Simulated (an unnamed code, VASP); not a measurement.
Two plane-wave programs on AlN

```
Al N
1.0
     3.12109    0.00000    0.00000
    -1.56054    2.70294    0.00000
     0.00000    0.00000   17.50000
Al N
2 2
Cartesian
  0.0000 1.8020 4.5000
  0.0000 3.6039 8.8500
  1.5605 0.9010 4.5000
  1.5605 2.7029 8.8500
```

Alike in both runs: task single point; functional PBE; dispersion D3(BJ); k mesh 9 × 9 × 1; occupations gaussian, width 0.05 eV; no spin polarisation.

|  | VASP | unnamed code |
| --- | --- | --- |
| version | VASP 6.6.1 | unnamed code |
| potentials or method | VASP PAW PBE potentials, release 64 (Al, N) | scalar-relativistic, plane waves, PAW |
| plane-wave cutoff (eV) | 520 | 420 |
| valence electrons in the cell | 16 | 16 |

|  | VASP | unnamed code | unnamed code less VASP |
| --- | --- | --- | --- |
| gap on the k mesh at the Fermi level (eV) | 2.53 | 2.53 | -0.001 |
| least direct gap on the mesh (eV) | 3.23 | 3.23 | -0.004 |
| rms of the force components (eV/Å) | 0.040 | 0.040 | 0.0000 |

Time and hardware:

- unnamed code: 3.4 s of wall time on 1 thread of an Arm Neoverse V2, started by `dft run input.yaml --threads 1 --pin off --max-ram 3072MiB --backend cpu --events-out ev --progress --plain --runs-dir out`.

Each time is that of a single run on a shared host, so it is rough. A run may also have computed things that aren't shown. The unnamed code was a development build.
